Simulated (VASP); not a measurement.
# TiO2 (P4_2/mnm) in VASP: further runs

TiO2 is run at these levels: PBE; tasks: single point.

Program: VASP 6.6.1. These are calculated values, not measurements. Logs are shortened: lines on timing, memory, paths and dates and some standing lists are left out, and cuts for length are marked.

**What was measured.**

“Shallow Valence Band of Rutile GeO2 and P-type Doping”, 2020, arxiv:2011.08928 quotes, for a bulk crystal of TiO2 at 1.6 K: band gap 3.03 eV (direct).

How close the calculation comes is told below.

## Step 1: The cell of the first run

Symmetry: P4_2/mnm, No. 136, tetragonal system. Conventional cell: a = 4.643 Å, b = 4.643 Å, c = 2.964 Å, α = 90.00°, β = 90.00°, γ = 90.00°. Within 2.6 Å of Ti (site symmetry mmm) lie 6 O at 1.96 to 2.00 Å. Within 2.6 Å of O (site symmetry m2m) lie 3 Ti at 1.96 to 2.00 Å and 1 O at 2.56 Å.

## Step 2: Single point, PBE

Input file INCAR:

```
PREC = Accurate
ENCUT = 600
EDIFF = 1E-6
ISMEAR = 0
SIGMA = 0.02
LREAL = False
LASPH = True
NELM = 120
ALGO = Normal
ISIF = 2
LWAVE = False
LCHARG = False
GGA = PE
NBANDS = 33
GGA_COMPAT = False
```

Input file KPOINTS:

```
regular mesh
0
Gamma
  6 6 10
```

Input file POSCAR:

```
TiO2
1.0
    4.6432757738      0.0000000000      0.0000000000
    0.0000000000      4.6432757738      0.0000000000
    0.0000000000      0.0000000000      2.9638806576
Ti O
2 4
Direct
    0.0000000000      0.0000000000      0.0000000000
    0.5000000000      0.5000000000      0.5000000000
    0.3051287746      0.3051287746      0.0000000000
    0.1948712254      0.8051287746      0.5000000000
    0.6948712254      0.6948712254      0.0000000000
    0.8051287746      0.1948712254      0.5000000000
```

Potentials or basis: VASP PAW PBE potentials, release 64 (Ti_sv, O).

Run with:

```bash
cat potpaw_PBE.64/Ti_sv/POTCAR potpaw_PBE.64/O/POTCAR > POTCAR
mpirun -np 1 vasp_std > vasp.out
```

OUTCAR:

```text
PREC = Accurate
   ENCUT = 600
   EDIFF = 1E-6
   ISMEAR = 0
   LREAL = False
   LASPH = True
   NELM = 120
   ISIF = 2
   GGA = PE

 ion  position               nearest neighbor table
   1  0.000  0.000  0.000-   4 1.96   6 1.96   4 1.96   6 1.96   5 2.00   3 2.00
   2  0.500  0.500  0.500-   3 1.96   5 1.96   3 1.96   5 1.96   4 2.00   6 2.00
   3  0.305  0.305  0.000-   2 1.96   2 1.96   1 2.00
   4  0.195  0.805  0.500-   1 1.96   1 1.96   2 2.00
   5  0.695  0.695  0.000-   2 1.96   2 1.96   1 2.00
   6  0.805  0.195  0.500-   1 1.96   1 1.96   2 2.00

  LATTYP: Found a simple tetragonal cell.
 ALAT       =     4.6432757738
 C/A-ratio  =     0.6383167406

  Lattice vectors:

 A1 = (   4.6432757738,   0.0000000000,   0.0000000000)
 A2 = (   0.0000000000,   4.6432757738,   0.0000000000)
 A3 = (   0.0000000000,   0.0000000000,   2.9638806576)

Analysis of symmetry for initial positions (statically):
=====================================================================
 Subroutine PRICEL returns:
 Original cell was already a primitive cell.

 Routine SETGRP: Setting up the symmetry group for a
 simple tetragonal supercell.

 Subroutine GETGRP returns: Found 16 space group operations
 (whereof  8 operations were pure point group operations)
 out of a pool of 16 trial point group operations.

The static configuration has the point symmetry D_2h.
 The point group associated with its full space group is D_4h.

Analysis of symmetry for dynamics (positions and initial velocities):
=====================================================================
 Subroutine PRICEL returns:
 Original cell was already a primitive cell.

 Routine SETGRP: Setting up the symmetry group for a
 simple tetragonal supercell.

 Subroutine GETGRP returns: Found 16 space group operations
 (whereof  8 operations were pure point group operations)
 out of a pool of 16 trial point group operations.

The dynamic configuration has the point symmetry D_2h.
 The point group associated with its full space group is D_4h.

 Subroutine INISYM returns: Found 16 space group operations
 (whereof  8 operations are pure point group operations),
 and found     1 'primitive' translations

----------------------------------------------------------------------------------------

                                     Primitive cell

  volume of cell :      63.9013

  direct lattice vectors                    reciprocal lattice vectors
     4.643275774  0.000000000  0.000000000     0.215365197  0.000000000  0.000000000
     0.000000000  4.643275774  0.000000000     0.000000000  0.215365197  0.000000000
     0.000000000  0.000000000  2.963880658     0.000000000  0.000000000  0.337395501

  length of vectors
     4.643275774  4.643275774  2.963880658     0.215365197  0.215365197  0.337395501

  position of ions in fractional coordinates (direct lattice)
     0.000000000  0.000000000  0.000000000
     0.500000000  0.500000000  0.500000000
     0.305128775  0.305128775  0.000000000
     0.194871225  0.805128775  0.500000000
     0.694871225  0.694871225  0.000000000
     0.805128775  0.194871225  0.500000000

  ion indices of the primitive-cell ions
   primitive index   ion index
                 1           1
                 2           2
                 3           3
                 4           4
                 5           5
                 6           6

----------------------------------------------------------------------------------------

 KPOINTS: regular mesh

Automatic generation of k-mesh.
 Grid dimensions read from file:
 generate k-points for:    6    6   10

 Generating k-lattice:

  Cartesian coordinates                     Fractional coordinates (reciprocal lattice)
     0.035894199  0.000000000  0.000000000     0.166666667  0.000000000  0.000000000
     0.000000000  0.035894199  0.000000000     0.000000000  0.166666667  0.000000000
     0.000000000  0.000000000  0.033739550     0.000000000  0.000000000  0.100000000

  Length of vectors
     0.035894199  0.035894199  0.033739550

  Shift w.r.t. Gamma in fractional coordinates (k-lattice)
     0.000000000  0.000000000  0.000000000

 Subroutine IBZKPT returns following result:
 ===========================================

 Found     60 irreducible k-points:

 Following reciprocal coordinates:
            Coordinates               Weight
  0.000000  0.000000  0.000000      1.000000
  0.166667  0.000000  0.000000      4.000000
  0.333333  0.000000  0.000000      4.000000
  0.500000  0.000000  0.000000      2.000000
  0.166667  0.166667  0.000000      4.000000
  0.333333  0.166667  0.000000      8.000000
[... 16 lines left out ...]
  0.333333  0.000000  0.200000      8.000000
  0.500000  0.000000  0.200000      4.000000
 [... further k-points ...]
   k-points           NKPTS =     60   k-points in BZ     NKDIM =     60   number of bands    NBANDS=     33
   number of dos      NEDOS =    301   number of ions     NIONS =      6
   total plane-waves  NPLWV =  38400
   dimension x,y,z NGX =    40 NGY =   40 NGZ =   24
   dimension x,y,z NGXF=    80 NGYF=   80 NGZF=   48
   ions per type =               2   4
   NGX,Y,Z   is equivalent  to a cutoff of  14.32, 14.32, 13.46 a.u.
   NGXF,Y,Z  is equivalent  to a cutoff of  28.64, 28.64, 26.92 a.u.
 SYSTEM =  unknown system
   PREC   = accura    normal or accurate (medium, high low for compatibility)
   ISTART =      0    job   : 0-new  1-cont  2-samecut
   ICHARG =      2    charge: 1-file 2-atom 10-const
   ISPIN  =      1    spin polarized calculation?
   LNONCOLLINEAR =      F non collinear calculations
   LSORBIT =      F    spin-orbit coupling
   LASPH  =      T    aspherical Exc in radial PAW
   ENCUT  =  600.0 eV  44.10 Ry    6.64 a.u.   9.27  9.27  5.92*2*pi/ulx,y,z
   NELM   =    120;   NELMIN=  2; NELMDL= -5     # of ELM steps
   EDIFF  = 0.1E-05   stopping-criterion for ELM
   LREAL  =      F    real-space projection
   EDIFFG = 0.1E-04   stopping-criterion for IOM
   NSW    =      0    number of steps for IOM
   IBRION =     -1    ionic relax: 0-MD 1-quasi-New 2-CG
   NFREE  =      0    steps in history (QN), initial steepest desc. (CG)
   ISIF   =      2    stress and relaxation
   ISYM   =      2    0-nonsym 1-usesym 2-fastsym
   POTIM  = 0.5000    time-step for ionic-motion
   TEBEG  =    0.0;   TEEND  =   0.0 temperature during run
   PSTRESS=    0.0 pullay stress
   NELECT =      48.0000    total number of electrons
   NUPDOWN=      -1.0000    fix difference up-down
   EMIN   =  10.00;   EMAX   =-10.00  energy-range for DOS
   EFERMI =   0.00;   METHOD = LEGACY
   ISMEAR =     0;   SIGMA  =   0.02  broadening in eV -4-tet -1-fermi 0-gaus
   EFERMI_NEDOS =   21; number of points for ismear=-14 and -15
   IALGO  =     38    algorithm
   IMIX   =      4    mixing-type and parameters
     AMIX     =   0.40;   BMIX     =  1.00
     AMIX_MAG =   1.60;   BMIX_MAG =  1.00
  volume/ion in A,a.u.               =      10.65        71.87
  Fermi-wavevector in a.u.,A,eV,Ry     =   1.488168  2.812230 30.132069  2.214645
  Thomas-Fermi vector in A             =   2.601237
   LORBIT       =      0    0 simple, 1 ext, 2 COOP (PROOUT), +10 PAW based schemes
   GGA     = PE    functional components
   LHFCALC =     F    Hartree Fock is set to
   AEXX    =    0.0000 exact exchange contribution
   IVDW    =     0    specifies the selected vdW correction
   LEPSILON=     F    determine dielectric tensor
   LRPA    =     F    only Hartree local field effects (RPA)
 non-spin polarized calculation
 Gauss-broadening in eV      SIGMA  =   0.02
  energy-cutoff  :      600.00
  volume of cell :       63.90
 maximum number of plane-waves:      2158
 NGX is ok and might be reduce to    40

 number of electron      47.9999980 magnetization

 Free energy of the ion-electron system (eV)
  ---------------------------------------------------
  ext. energy  EPLUGINS =         0.00000000
  ---------------------------------------------------
  free energy    TOTEN  =       -53.68460202 eV

  energy without entropy =      -53.68460202  energy(sigma->0) =      -53.68460202

 E-fermi :   4.6949     XC(G=0): -11.2846

 val. band max:        4.5752117544   @ k =   0.0000   0.0000   0.0000
 cond. band min:       6.4106476594   @ k =   0.0000   0.0000   0.0000
 fundamental gap:      1.8354359049
 Fermi energy:         4.6949286123

 k-point     1 :       0.0000    0.0000    0.0000
  band No.  band energies     occupation
      1     -52.3839      2.00000
      2     -52.3691      2.00000
      3     -28.6710      2.00000
      4     -28.6710      2.00000
      5     -28.5211      2.00000
      6     -28.5211      2.00000
[... 25 lines left out ...]
     32      11.0461      0.00000
     33      11.0461      0.00000

 k-point     2 :       0.1667    0.0000    0.0000
  band No.  band energies     occupation
      1     -52.3830      2.00000
      2     -52.3701      2.00000
      3     -28.6633      2.00000
      4     -28.6626      2.00000
      5     -28.5305      2.00000
      6     -28.5298      2.00000
[... 25 lines left out ...]
     32      10.9602      0.00000
     33      10.9780      0.00000

 k-point     3 :       0.3333    0.0000    0.0000
  band No.  band energies     occupation
      1     -52.3802      2.00000
      2     -52.3728      2.00000
      3     -28.6430      2.00000
      4     -28.6412      2.00000
      5     -28.5536      2.00000
      6     -28.5518      2.00000
[... 25 lines left out ...]
     32      10.7890      0.00000
     33      10.8229      0.00000

 k-point     4 :       0.5000    0.0000    0.0000
  band No.  band energies     occupation
      1     -52.3765      2.00000
      2     -52.3765      2.00000
      3     -28.6260      2.00000
      4     -28.6260      2.00000
      5     -28.5696      2.00000
      6     -28.5696      2.00000
[... 673 lines left out ...]
     32      10.3483      0.00000
     33      10.5628      0.00000

 k-point    23 :       0.3333    0.0000    0.2000
  band No.  band energies     occupation
      1     -52.3662      2.00000
      2     -52.3602      2.00000
      3     -28.6414      2.00000
      4     -28.6230      2.00000
      5     -28.6047      2.00000
      6     -28.5920      2.00000
[... 25 lines left out ...]
     32       9.9590      0.00000
     33      10.5635      0.00000

 k-point    24 :       0.5000    0.0000    0.2000
  band No.  band energies     occupation
      1     -52.3632      2.00000
      2     -52.3632      2.00000
      3     -28.6340      2.00000
      4     -28.6340      2.00000
      5     -28.5883      2.00000
      6     -28.5883      2.00000
[... 25 lines left out ...]
     32       9.7608      0.00000
     33      10.9131      0.00000

 [... further k-points ...]
[... 5 lines left out ...]
  --------------------------------------------------------------------------------------
  -------------------------------------------------------------------------------------
  Total        0.1330053      0.1330053      0.2509656      0.0000000      0.0000000      0.0000000
  in kB        3.3348004      3.3348004      6.2923823      0.0000000      0.0000000      0.0000000
  external PRESSURE =       4.3206610 kB  Pullay stress =       0.0000000 kB

 VOLUME and BASIS-vectors are now :
 -----------------------------------------------------------------------------
  energy-cutoff  :      600.00
  volume of cell :       63.90
      direct lattice vectors                 reciprocal lattice vectors
     4.643275774  0.000000000  0.000000000     0.215365197  0.000000000  0.000000000
     0.000000000  4.643275774  0.000000000     0.000000000  0.215365197  0.000000000
     0.000000000  0.000000000  2.963880658     0.000000000  0.000000000  0.337395501

 POSITION                                       TOTAL-FORCE (eV/Angst)
 -----------------------------------------------------------------------------------
      0.00000      0.00000      0.00000        -0.000000      0.000000      0.000000
      2.32164      2.32164      1.48194        -0.000000      0.000000      0.000000
      1.41680      1.41680      0.00000        -0.019003     -0.019003     -0.000000
      0.90484      3.73843      1.48194         0.019003     -0.019003     -0.000000
      3.22648      3.22648      0.00000         0.019003      0.019003      0.000000
      3.73843      0.90484      1.48194        -0.019003      0.019003      0.000000
 -----------------------------------------------------------------------------------
    total drift:                                0.000000     -0.000000     -0.000000

  FREE ENERGIE OF THE ION-ELECTRON SYSTEM (eV)
  ---------------------------------------------------
  free  energy   TOTEN  =       -53.6846020183 eV

  energy  without entropy=      -53.6846020183  energy(sigma->0) =      -53.68460202
```

It took 2.1 min on 1 thread of Intel Xeon 8481C, shared host; peak memory 0.27 GiB.

Results:

| Property | Result |
| --- | --- |
| Free energy | -53.6846 eV |
| Pressure | 0.4 GPa |
| Largest force | 0.027 eV/Å |
| Band gap on the k mesh | 1.84 eV |

Forces on the atoms (eV/Å):
```
Ti   0.000  0.000  0.000
Ti   0.000  0.000  0.000
O   -0.019 -0.019  0.000
O    0.019 -0.019  0.000
O    0.019  0.019  0.000
O   -0.019  0.019  0.000
```

Levels at points of the mesh, in eV from the valence-band top:
```csv
k point,band 21,band 22,band 23,band 24,band 25,band 26,band 27,band 28
"(0.00, 0.00, 0.00)",-0.67,-0.43,-0.43,0.00,1.84,2.12,2.39,2.47
"(0.50, 0.00, 0.00)",-1.55,-1.55,-0.71,-0.71,2.48,2.48,2.95,2.95
"(0.50, 0.50, 0.00)",-1.24,-1.24,-1.04,-1.04,1.87,1.87,2.48,2.48
"(0.00, 0.00, 0.50)",-2.23,-2.23,-1.40,-1.40,2.88,2.88,3.14,3.14
"(0.50, 0.00, 0.50)",-1.99,-1.99,-0.98,-0.98,1.88,1.88,3.16,3.16
"(0.50, 0.50, 0.50)",-1.21,-1.21,-0.67,-0.67,2.53,2.53,3.15,3.15
```

(Part 1 of 2 ends here.)
